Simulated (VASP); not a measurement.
Crystal: I.

```xyz
1
Lattice="3.4644 0.0000 0.0000 0.0000 3.4644 0.0000 0.0000 0.0000 3.4644" Properties=species:S:1:pos:R:3 pbc="T T T"
I     0.0000    0.0000    0.0000
```

Base run:

```yaml
Program: VASP 6.6.1
Functional: PBE
Potentials_or_basis: VASP PAW PBE potentials, release 64 (I)
Cutoff: 400 eV
k_mesh: 10 × 10 × 10
Occupations: fermi-dirac, width 0.05 eV
Spin: no spin polarisation
```

Its results: band gap on the k mesh zero (an odd number of electrons rules out a gap without spin polarisation); pressure 0.0 GPa.

Q: The run is repeated on the same cell with these changes: k mesh from 10 × 10 × 10 to 4 × 4 × 4. What comes out?

A: Band gap on the k mesh zero (an odd number of electrons rules out a gap without spin polarisation); pressure -1.0 GPa.

Caveats: some runs use coarse meshes; spin-orbit coupling is left out, which moves the levels of the heavy elements; an odd number of electrons without spin polarisation forces a metal; a magnetic or distorted state may lie lower.

Cost: of two timed runs behind this, the shorter needed 6.1 s of wall time and the longer 8.3 s, on one MPI rank of Intel Xeon 8481C. Launch command: `mpirun -np 1 vasp_std > vasp.out`. The hosts were shared, so the times are rough.
